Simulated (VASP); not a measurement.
# ScAl3 (Pm-3m) in VASP: notebook

ScAl3 is run at these levels: PBE; tasks: single point.

Program: VASP 6.6.1. These are calculated values, not measurements. Logs are shortened: lines on timing, memory, paths and dates and some standing lists are left out, and cuts for length are marked.

## (1) The cell of the first run

Symmetry: Pm-3m, No. 221, cubic system. Conventional cell: a = 4.022 Å, b = 4.022 Å, c = 4.022 Å, α = 90.00°, β = 90.00°, γ = 90.00°. Within 3.7 Å of Sc (site symmetry m-3m) lie 12 Al at 2.84 Å. Al (site symmetry 4/mmm) has 4 Sc at 2.84 Å and 8 Al at 2.84 Å within 3.7 Å.

## (2) Single point, PBE (16.26 Å³/atom)

INCAR reads:

```
PREC = Accurate
ENCUT = 500
EDIFF = 1E-6
ISMEAR = 1
SIGMA = 0.2
LREAL = False
LASPH = True
NELM = 120
ALGO = Normal
ISIF = 2
LWAVE = False
LCHARG = True
GGA = PE
LELF = True
LVHAR = True
NBANDS = 18
GGA_COMPAT = False
```

KPOINTS reads:

```
Automatic mesh
0
Gamma
  10 10 10
```

POSCAR reads:

```
ScAl3
1.0
    4.0215786075      0.0000000000      0.0000000000
    0.0000000000      4.0215786075      0.0000000000
    0.0000000000      0.0000000000      4.0215786075
Sc Al
1 3
Direct
    0.0000000000      0.0000000000      0.0000000000
    0.5000000000      0.0000000000      0.5000000000
    0.0000000000      0.5000000000      0.5000000000
    0.5000000000      0.5000000000      0.0000000000
```

Potentials or basis: VASP PAW PBE potentials, release 64 (Sc_sv, Al).

Command:

```console
cat potpaw_PBE.64/Sc_sv/POTCAR potpaw_PBE.64/Al/POTCAR > POTCAR
mpirun -np 1 vasp_std > vasp.out
```

OUTCAR:

```text
PREC = Accurate
   ENCUT = 500
   EDIFF = 1E-6
   ISMEAR = 1
   LREAL = False
   LASPH = True
   NELM = 120
   ISIF = 2
   GGA = PE

 ion  position               nearest neighbor table
   1  0.000  0.000  0.000-   2 2.84   3 2.84   4 2.84   2 2.84   3 2.84   3 2.84   4 2.84   3 2.84
                             2 2.84   4 2.84   2 2.84   4 2.84
   2  0.500  0.000  0.500-   1 2.84   3 2.84   4 2.84   1 2.84   4 2.84   3 2.84   4 2.84   4 2.84
                             1 2.84   3 2.84   1 2.84   3 2.84
   3  0.000  0.500  0.500-   1 2.84   2 2.84   4 2.84   1 2.84   4 2.84   1 2.84   2 2.84   1 2.84
                             2 2.84   4 2.84   4 2.84   2 2.84
   4  0.500  0.500  0.000-   1 2.84   2 2.84   3 2.84   2 2.84   3 2.84   1 2.84   2 2.84   2 2.84
                             1 2.84   3 2.84   3 2.84   1 2.84

  LATTYP: Found a simple cubic cell.
 ALAT       =     4.0215786075

  Lattice vectors:

 A1 = (   4.0215786075,   0.0000000000,   0.0000000000)
 A2 = (   0.0000000000,   4.0215786075,   0.0000000000)
 A3 = (   0.0000000000,   0.0000000000,   4.0215786075)

Analysis of symmetry for initial positions (statically):
=====================================================================
 Subroutine PRICEL returns:
 Original cell was already a primitive cell.

 Routine SETGRP: Setting up the symmetry group for a
 simple cubic supercell.

 Subroutine GETGRP returns: Found 48 space group operations
 (whereof 48 operations were pure point group operations)
 out of a pool of 48 trial point group operations.

The static configuration has the point symmetry O_h .

Analysis of symmetry for dynamics (positions and initial velocities):
=====================================================================
 Subroutine PRICEL returns:
 Original cell was already a primitive cell.

 Routine SETGRP: Setting up the symmetry group for a
 simple cubic supercell.

 Subroutine GETGRP returns: Found 48 space group operations
 (whereof 48 operations were pure point group operations)
 out of a pool of 48 trial point group operations.

The dynamic configuration has the point symmetry O_h .

 Subroutine INISYM returns: Found 48 space group operations
 (whereof 48 operations are pure point group operations),
 and found     1 'primitive' translations

----------------------------------------------------------------------------------------

                                     Primitive cell

  volume of cell :      65.0414

  direct lattice vectors                    reciprocal lattice vectors
     4.021578608  0.000000000  0.000000000     0.248658574  0.000000000  0.000000000
     0.000000000  4.021578608  0.000000000     0.000000000  0.248658574  0.000000000
     0.000000000  0.000000000  4.021578608     0.000000000  0.000000000  0.248658574

  length of vectors
     4.021578608  4.021578608  4.021578608     0.248658574  0.248658574  0.248658574

  position of ions in fractional coordinates (direct lattice)
     0.000000000  0.000000000  0.000000000
     0.500000000  0.000000000  0.500000000
     0.000000000  0.500000000  0.500000000
     0.500000000  0.500000000  0.000000000

  ion indices of the primitive-cell ions
   primitive index   ion index
                 1           1
                 2           2
                 3           3
                 4           4

----------------------------------------------------------------------------------------

 KPOINTS: Automatic mesh

Automatic generation of k-mesh.
 Grid dimensions read from file:
 generate k-points for:   10   10   10

 Generating k-lattice:

  Cartesian coordinates                     Fractional coordinates (reciprocal lattice)
     0.024865857  0.000000000  0.000000000     0.100000000  0.000000000  0.000000000
     0.000000000  0.024865857  0.000000000     0.000000000  0.100000000  0.000000000
     0.000000000  0.000000000  0.024865857     0.000000000  0.000000000  0.100000000

  Length of vectors
     0.024865857  0.024865857  0.024865857

  Shift w.r.t. Gamma in fractional coordinates (k-lattice)
     0.000000000  0.000000000  0.000000000

 Subroutine IBZKPT returns following result:
 ===========================================

 Found     56 irreducible k-points:

 Following reciprocal coordinates:
            Coordinates               Weight
  0.000000  0.000000  0.000000      1.000000
  0.100000  0.000000  0.000000      6.000000
  0.200000  0.000000  0.000000      6.000000
  0.300000  0.000000  0.000000      6.000000
  0.400000  0.000000  0.000000      6.000000
  0.500000  0.000000  0.000000      3.000000
[... 16 lines left out ...]
  0.200000  0.100000  0.100000     24.000000
  0.300000  0.100000  0.100000     24.000000
 [... further k-points ...]
   k-points           NKPTS =     56   k-points in BZ     NKDIM =     56   number of bands    NBANDS=     18
   number of dos      NEDOS =    301   number of ions     NIONS =      4
   total plane-waves  NPLWV =  27000
   dimension x,y,z NGX =    30 NGY =   30 NGZ =   30
   dimension x,y,z NGXF=    60 NGYF=   60 NGZF=   60
   ions per type =               1   3
   NGX,Y,Z   is equivalent  to a cutoff of  12.40, 12.40, 12.40 a.u.
   NGXF,Y,Z  is equivalent  to a cutoff of  24.80, 24.80, 24.80 a.u.
 SYSTEM =  unknown system
   PREC   = accura    normal or accurate (medium, high low for compatibility)
   ISTART =      0    job   : 0-new  1-cont  2-samecut
   ICHARG =      2    charge: 1-file 2-atom 10-const
   ISPIN  =      1    spin polarized calculation?
   LNONCOLLINEAR =      F non collinear calculations
   LSORBIT =      F    spin-orbit coupling
   LASPH  =      T    aspherical Exc in radial PAW
   ENCUT  =  500.0 eV  36.75 Ry    6.06 a.u.   7.33  7.33  7.33*2*pi/ulx,y,z
   NELM   =    120;   NELMIN=  2; NELMDL= -5     # of ELM steps
   EDIFF  = 0.1E-05   stopping-criterion for ELM
   LREAL  =      F    real-space projection
   EDIFFG = 0.1E-04   stopping-criterion for IOM
   NSW    =      0    number of steps for IOM
   IBRION =     -1    ionic relax: 0-MD 1-quasi-New 2-CG
   NFREE  =      0    steps in history (QN), initial steepest desc. (CG)
   ISIF   =      2    stress and relaxation
   ISYM   =      2    0-nonsym 1-usesym 2-fastsym
   POTIM  = 0.5000    time-step for ionic-motion
   TEBEG  =    0.0;   TEEND  =   0.0 temperature during run
   PSTRESS=    0.0 pullay stress
   NELECT =      20.0000    total number of electrons
   NUPDOWN=      -1.0000    fix difference up-down
   EMIN   =  10.00;   EMAX   =-10.00  energy-range for DOS
   EFERMI =   0.00;   METHOD = LEGACY
   ISMEAR =     1;   SIGMA  =   0.20  broadening in eV -4-tet -1-fermi 0-gaus
   EFERMI_NEDOS =   21; number of points for ismear=-14 and -15
   IALGO  =     38    algorithm
   IMIX   =      4    mixing-type and parameters
     AMIX     =   0.40;   BMIX     =  1.00
     AMIX_MAG =   1.60;   BMIX_MAG =  1.00
  volume/ion in A,a.u.               =      16.26       109.73
  Fermi-wavevector in a.u.,A,eV,Ry     =   1.104981  2.088112 16.612492  1.220984
  Thomas-Fermi vector in A             =   2.241462
   LORBIT       =      0    0 simple, 1 ext, 2 COOP (PROOUT), +10 PAW based schemes
   GGA     = PE    functional components
   LHFCALC =     F    Hartree Fock is set to
   AEXX    =    0.0000 exact exchange contribution
   IVDW    =     0    specifies the selected vdW correction
   LEPSILON=     F    determine dielectric tensor
   LRPA    =     F    only Hartree local field effects (RPA)
 non-spin polarized calculation
 Methfessel and Paxton  Order N= 1 SIGMA  =   0.20
  energy-cutoff  :      500.00
  volume of cell :       65.04
 maximum number of plane-waves:      1671
 NGX is ok and might be reduce to    30

 number of electron      20.0000005 magnetization

 Free energy of the ion-electron system (eV)
  ---------------------------------------------------
  ext. energy  EPLUGINS =         0.00000000
  ---------------------------------------------------
  free energy    TOTEN  =       -19.22025743 eV

  energy without entropy =      -19.22296095  energy(sigma->0) =      -19.22115860

 E-fermi :   7.7442     XC(G=0): -10.6080

 val. band max:        7.7367414380   @ k =   0.3000   0.0000   0.0000
 cond. band min:       7.7719391243   @ k =   0.5000   0.3000   0.2000
 fundamental gap:      0.0351976863
 Fermi energy:         7.7442036984

 k-point     1 :       0.0000    0.0000    0.0000
  band No.  band energies     occupation
      1     -41.0773      2.00000
      2     -19.7999      2.00000
      3     -19.7999      2.00000
      4     -19.7999      2.00000
      5      -2.5671      2.00000
      6       5.0423      2.00000
[... 10 lines left out ...]
     17      13.2634      0.00000
     18      13.2634      0.00000

 k-point     2 :       0.1000    0.0000    0.0000
  band No.  band energies     occupation
      1     -41.0771      2.00000
      2     -19.8039      2.00000
      3     -19.7997      2.00000
      4     -19.7997      2.00000
      5      -2.4711      2.00000
      6       4.2613      2.00000
[... 10 lines left out ...]
     17      13.3433      0.00000
     18      13.3435      0.00000

 k-point     3 :       0.2000    0.0000    0.0000
  band No.  band energies     occupation
      1     -41.0767      2.00000
      2     -19.8141      2.00000
      3     -19.7989      2.00000
      4     -19.7989      2.00000
      5      -2.1863      2.00000
      6       3.0823      2.00000
[... 10 lines left out ...]
     17      13.2050      0.00000
     18      13.4343      0.00000

 k-point     4 :       0.3000    0.0000    0.0000
  band No.  band energies     occupation
      1     -41.0762      2.00000
      2     -19.8267      2.00000
      3     -19.7979      2.00000
      4     -19.7979      2.00000
      5      -1.7236      2.00000
      6       1.9145      2.00000
[... 375 lines left out ...]
      4     -19.8030      2.00000
      5      -2.2810      2.00000
      6       4.2503      2.00000
[... 10 lines left out ...]
     17      13.4977      0.00000
     18      13.5548      0.00000

 k-point    23 :       0.2000    0.1000    0.1000
  band No.  band energies     occupation
      1     -41.0764      2.00000
      2     -19.8134      2.00000
      3     -19.8026      2.00000
      4     -19.8021      2.00000
      5      -2.0000      2.00000
      6       3.2185      2.00000
[... 10 lines left out ...]
     17      12.9859      0.00000
     18      13.3774      0.00000

 k-point    24 :       0.3000    0.1000    0.1000
  band No.  band energies     occupation
      1     -41.0758      2.00000
      2     -19.8258      2.00000
      3     -19.8015      2.00000
      4     -19.8011      2.00000
      5      -1.5440      2.00000
      6       2.0726      2.00000
[... 10 lines left out ...]
     17      12.7766      0.00000
     18      13.6091      0.00000

 [... further k-points ...]

------------------------ aborting loop because EDIFF is reached ----------------------------------------

  FORCE on cell =-STRESS in cart. coord.  units (eV):
  Direction    XX          YY          ZZ          XY          YZ          ZX
  --------------------------------------------------------------------------------------
  -------------------------------------------------------------------------------------
  Total        2.4730247      2.4730247      2.4730247      0.0000000     -0.0000000      0.0000000
  in kB       60.9185220     60.9185220     60.9185220      0.0000000     -0.0000000      0.0000000
  external PRESSURE =      60.9185220 kB  Pullay stress =       0.0000000 kB

 VOLUME and BASIS-vectors are now :
 -----------------------------------------------------------------------------
  energy-cutoff  :      500.00
  volume of cell :       65.04
      direct lattice vectors                 reciprocal lattice vectors
     4.021578608  0.000000000  0.000000000     0.248658574  0.000000000  0.000000000
     0.000000000  4.021578608  0.000000000     0.000000000  0.248658574  0.000000000
     0.000000000  0.000000000  4.021578608     0.000000000  0.000000000  0.248658574

 POSITION                                       TOTAL-FORCE (eV/Angst)
 -----------------------------------------------------------------------------------
      0.00000      0.00000      0.00000         0.000000      0.000000      0.000000
      2.01079      0.00000      2.01079         0.000000      0.000000      0.000000
      0.00000      2.01079      2.01079         0.000000      0.000000      0.000000
      2.01079      2.01079      0.00000         0.000000      0.000000      0.000000
 -----------------------------------------------------------------------------------
    total drift:                                0.000000     -0.000000      0.000000

  FREE ENERGIE OF THE ION-ELECTRON SYSTEM (eV)
  ---------------------------------------------------
  free  energy   TOTEN  =       -19.2202574264 eV

  energy  without entropy=      -19.2229609472  energy(sigma->0) =      -19.22115860
```

Run time: 31 s. Hardware: 1 thread of Intel Xeon 8481C, shared host; peak memory 0.2 GiB.

What came out:

```yaml
Free_energy: -19.2203 eV
Pressure: 6.1 GPa
Band_gap_on_the_k_mesh: zero (bands 10 and 11 overlap by 4.08 eV)
```

Levels at points of the mesh, in eV from the Fermi level:
| k point | band 7 | band 8 | band 9 | band 10 | band 11 | band 12 | band 13 | band 14 |
| --- | --- | --- | --- | --- | --- | --- | --- | --- |
| (0.00, 0.00, 0.00) | -2.70 | -1.86 | -1.86 | -1.86 | 1.23 | 1.31 | 1.31 | 1.31 |
| (0.50, 0.00, 0.00) | -1.81 | -1.81 | -1.60 | 1.05 | 1.05 | 1.13 | 1.34 | 1.68 |
| (0.50, 0.50, 0.00) | -5.73 | -4.50 | -0.59 | -0.59 | 1.19 | 1.41 | 2.18 | 2.62 |
| (0.50, 0.50, 0.50) | -4.90 | -4.68 | -3.03 | -3.03 | -3.03 | 1.07 | 2.73 | 2.73 |

Caveat: the cell stands under pressure.

## (3) Single point, PBE (17.82 Å³/atom)

This run uses another cell than the first one, of 17.82 Å³/atom.

INCAR reads:

```
SYSTEM = ScAl3
ALGO = Normal
EDIFF = 1E-6
ENCUT = 500
GGA = PE
GGA_COMPAT = .FALSE.
ISIF = 2
ISMEAR = 1
LASPH = .TRUE.
LCHARG = .FALSE.
LREAL = .FALSE.
LWAVE = .FALSE.
NBANDS = 18
NELM = 120
PREC = Accurate
SIGMA = 0.2
```

KPOINTS reads:

```
k-points
0
G
  10 10 10
  0 0 0
```

POSCAR reads:

```
ScAl3
1.0
    4.1460355256      0.0000000000      0.0000000000
    0.0000000000      4.1460355256      0.0000000000
    0.0000000000      0.0000000000      4.1460355256
Sc Al
1 3
Direct
    0.0000000000      0.0000000000      0.0000000000
    0.5000000000      0.0000000000      0.5000000000
    0.0000000000      0.5000000000      0.5000000000
    0.5000000000      0.5000000000      0.0000000000
```

Potentials or basis: VASP PAW PBE potentials, release 64 (Sc_sv, Al).

Command:

```console
cat potpaw_PBE.64/Sc_sv/POTCAR potpaw_PBE.64/Al/POTCAR > POTCAR
mpirun -np 1 vasp_std > vasp.out
```

It took 58 s on 1 thread of Intel Xeon (Emerald Rapids), shared host; peak memory 0.21 GiB.

The run converged. Its results:

```
Free energy            : -19.2811 eV
Pressure               : -2.4 GPa
Band gap on the k mesh : zero (bands 10 and 11 overlap by 3.70 eV)
```

Levels at points of the mesh, in eV from the Fermi level:
```csv
k point,band 6,band 7,band 8,band 9,band 10,band 11,band 12,band 13,band 14,band 15
"(0.00, 0.00, 0.00)",-2.59,-2.59,-1.81,-1.81,-1.81,1.25,1.27,1.27,1.27,4.43
"(0.50, 0.00, 0.00)",-7.20,-1.67,-1.67,-1.40,0.62,0.93,0.93,1.34,1.58,2.06
"(0.50, 0.50, 0.00)",-5.58,-5.58,-4.27,-0.52,-0.52,1.18,1.31,1.98,2.38,3.27
"(0.50, 0.50, 0.50)",-4.75,-4.75,-4.34,-2.93,-2.93,-2.93,0.85,2.49,2.49,3.81
```

(Continued in part 2 of 2.)

The gap in the log of VASP goes by the Fermi energy; the results here count the filled bands.